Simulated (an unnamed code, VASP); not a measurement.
**TiO2 in VASP and in the unnamed code**

The input INCAR:

```
ALGO = Normal
EDIFF = 1E-6
EDIFFG = -0.02
ENCUT = 520
GGA = PE
IBRION = 2
ISIF = 2
ISMEAR = -1
LASPH = T
LCHARG = F
LREAL = F
LWAVE = F
NELM = 100
NSW = 80
PREC = Accurate
SIGMA = 0.02
```

The input KPOINTS:

```
k-points
0
Gamma
  7 7 10
```

The input POSCAR:

```
TiO2
1.0
    4.5922000000      0.0000000000      0.0000000000
    0.0000000000      4.5922000000      0.0000000000
    0.0000000000      0.0000000000      2.9574000000
Ti O
2 4
Direct
    0.0000000000      0.0000000000      0.0000000000
    0.5000000000      0.5000000000      0.5000000000
    0.3049600000      0.3049600000      0.0000000000
    0.1950400000      0.8049600000      0.5000000000
    0.6950400000      0.6950400000      0.0000000000
    0.8049600000      0.1950400000      0.5000000000
```

Input for the unnamed code:

```yaml
crystal:
  lattice:
    - [4.5922, 0.0, 0.0]
    - [0.0, 4.5922, 0.0]
    - [0.0, 0.0, 2.9574]
  atoms:
    - { symbol: Ti, position: [0.0, 0.0, 0.0] }
    - { symbol: Ti, position: [0.5, 0.5, 0.5] }
    - { symbol: O, position: [0.30496, 0.30496, 0.0] }
    - { symbol: O, position: [0.19504, 0.80496, 0.5] }
    - { symbol: O, position: [0.69504, 0.69504, 0.0] }
    - { symbol: O, position: [0.80496, 0.19504, 0.5] }
kpoints:
  mp_grid: { grid: [7, 7, 10] }
scf:
  occupations: { method: fermi_dirac, width: 0.02 }
hamiltonian:
  xc: pbe
  pseudopotentials: { kind: paw }
output:
  forces: true
  stress: true
  populations: true
  efg:
    quadrupole_moments_barn: { Ti: 0.247, O: -0.02558 }
    contact_densities: true
relax:
  f_tol: 0.02
  max_steps: 60
```

Alike in both runs: task relaxation of the atoms; functional PBE; k mesh 7 × 7 × 10; occupations fermi-dirac, width 0.02 eV; no spin polarisation.

```csv
,VASP,unnamed code
version,VASP 6.6.1,unnamed code
potentials or method,"VASP PAW PBE potentials, release 64 (Ti_sv, O)","plane-wave PAW, scalar-relativistic"
plane-wave cutoff (eV),520,420
valence electrons in the cell,48,48
```

```tsv
	VASP	unnamed code	unnamed code less VASP
gap on the k mesh at the Fermi level, each at its own relaxed structure (eV)	1.83	1.87	+0.035
```

The unnamed code's warnings: stress scf threshold loose.

Time and hardware:

- unnamed code: 3.1 s of wall time on 4 threads of an Intel Xeon Platinum 8559C (Emerald Rapids), started by `dft run input.yaml --threads 4 --pin off --max-ram 10240MiB --backend cpu --events-out ev --progress --plain --runs-dir out`.

Each time is that of a single run on a shared host, so it is rough. The unnamed code's time covers its whole relaxation, of 3 steps. The unnamed code was a development build. These times show the scale of the cost.
